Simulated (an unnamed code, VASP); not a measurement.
Two plane-wave programs on ZnS

```
Zn S
1.0
     3.96534    0.04440   -0.01617
    -1.94422    3.15196    0.18421
    -0.02653    0.33367    6.26510
Zn S
2 2
Direct
  0.33550 0.65978 0.99518
  0.67498 0.33166 0.51814
  0.32017 0.68525 0.38567
  0.66935 0.32331 0.87101
```

Change from the starting cell: all atoms moved at random (sigma 0.06 Å a component), cell strained at random (sigma 0.03).

Alike in both runs: task single point; functional r2SCAN; k mesh 6 × 6 × 4; occupations gaussian, width 0.05 eV; no spin polarisation.

|  | VASP | unnamed code |
| --- | --- | --- |
| version | VASP 6.6.1 | unnamed code |
| potentials or method | VASP PAW PBE potentials, release 64 (Zn, S) | scalar-relativistic, plane waves, PAW |
| plane-wave cutoff (eV) | 520 | 500 |
| valence electrons in the cell | 36 | 36 |

VASP gave:

| Item | Value |
| --- | --- |
| gap on the k mesh at the Fermi level (eV) | 2.31 |
| least direct gap on the mesh (eV) | 2.31 |
| pressure (GPa) | 1.2 |
| traceless stress, the component that is largest in VASP (GPa) | -5.92 |
| rms of the force components (eV/Å) | 0.749 |

Task: Which values does the unnamed code return?

Result: gap on the k mesh at the Fermi level (eV): 2.30; least direct gap on the mesh (eV): 2.30; pressure (GPa): 1.2; traceless stress, the component that is largest in VASP (GPa): -5.87; rms of the force components (eV/Å): 0.744.

VASP's potentials were made for PBE, not for r2SCAN. Atom by atom the forces differ by 0.007 eV/Å (rms over components). With one functional, cell and mesh, what is left measures potentials, basis and numerics.

Cost of the runs:

- unnamed code: 18 s of wall time on 2 threads of an Arm Neoverse V2, started by `dft run input.yaml --threads 2 --pin off --max-ram 5120MiB --backend cpu --events-out ev --progress --plain --runs-dir out`.

Each time is that of a single run on a shared host, so it is rough. A time includes anything else that the run computed. The unnamed code was a development build. These times show the scale of the cost.
